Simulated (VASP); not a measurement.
Input of a VASP 6.6.1 run:

INCAR

```
SYSTEM = FeO
PREC = Accurate ; ENCUT = 600
EDIFF = 1E-6 ; ISMEAR = 0
SIGMA = 0.1 ; LREAL = .FALSE.
LASPH = .TRUE. ; NELM = 120
ALGO = Normal ; ISIF = 2
LWAVE = .FALSE. ; LCHARG = .TRUE.
GGA = PE ; LELF = .TRUE.
LVHAR = .TRUE. ; NBANDS = 22
GGA_COMPAT = .FALSE.
```

Contents of KPOINTS:

```
Automatic mesh
0
G
  16 16 8
  0 0 0
```

The input POSCAR:

```
FeO
1.0
    2.6281662533     -1.6021035014      0.0000000000
    2.6281662533      1.6021035014      0.0000000000
   -1.3498295265      0.0000000000      5.0800586090
Fe O
2 2
Direct
    0.5000000000      0.5000000000      0.5000000000
    0.0000000000      0.0000000000      0.0000000000
    0.7500000000      0.7500000000      0.2500000000
    0.2500000000      0.2500000000      0.7500000000
```

Potentials or basis: VASP PAW PBE potentials, release 64 (Fe, O).

Command:

```sh
$ cat potpaw_PBE.64/Fe/POTCAR potpaw_PBE.64/O/POTCAR > POTCAR
$ mpirun -np 1 vasp_std > vasp.out
```

Estimate the pressure.

-29.9 GPa.

Estimate the band gap on the k mesh.

zero (bands 14 and 15 overlap by 0.46 eV).

Stress tensor (GPa, compression positive):
```
-30.28   0.00   0.60
  0.00 -29.50   0.00
  0.60   0.00 -29.96
```

Caveat: the cell stands under tension; the run has no spin polarisation; semilocal functionals often make such compounds metallic where correlation or magnetic order opens a gap, which also shifts bond lengths. Spin polarisation is off, so any magnetic state and its effect on volume and gap are missing.

Run time: the PBE single point behind this (4 atoms in its input) took 15 min of wall time on one MPI rank of virtual AMD Turin. The host was shared, so the time is rough.
